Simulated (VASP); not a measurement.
# AlNi: single point with LDA

AlNi:

```
Al Ni
1.0
     2.88100    0.00000    0.00000
     0.00000    2.88100    0.00000
     0.00000    0.00000    2.88100
Al Ni
1 1
Direct
  0.00000 0.00000 0.00000
  0.50000 0.50000 0.50000
```

```
Program                : VASP 6.6.1
Task                   : single point
Functional             : LDA
Potentials or basis    : VASP PAW LDA potentials, release 64 (Al, Ni)
Cutoff                 : 600 eV
k mesh                 : 10 × 10 × 10
Occupations            : fermi-dirac, width 0.0272 eV
Spin                   : no spin polarisation
Dipole correction      : no
Further INCAR settings : ALGO = Normal; EDIFF = 1e-06; NBANDS = 14
```

* Pressure: -8.3 GPa
* Band gap on the k mesh: zero (an odd number of electrons rules out a gap without spin polarisation)

Levels at points of the mesh, in eV from the Fermi level:
| k point | band 4 | band 5 | band 6 | band 7 | band 8 | band 9 |
| --- | --- | --- | --- | --- | --- | --- |
| (0.00, 0.00, 0.00) | -1.59 | -1.59 | -1.59 | 5.44 | 5.44 | 5.44 |
| (0.50, 0.00, 0.00) | -2.30 | -2.30 | -1.50 | -0.69 | 8.34 | 9.96 |
| (0.50, 0.50, 0.00) | -2.85 | -2.12 | -2.12 | -1.06 | 1.43 | 2.44 |
| (0.50, 0.50, 0.50) | -1.03 | -1.03 | 2.01 | 2.01 | 2.01 | 3.57 |

Wall time 7.3 s on 1 thread of Intel(R) Xeon(R) Processor (Emerald Rapids), on a shared host, peak memory 0.14 GiB.

Caveat: the cell stands under tension. Spin polarisation is off, so any magnetic state and its effect on volume and gap are missing.
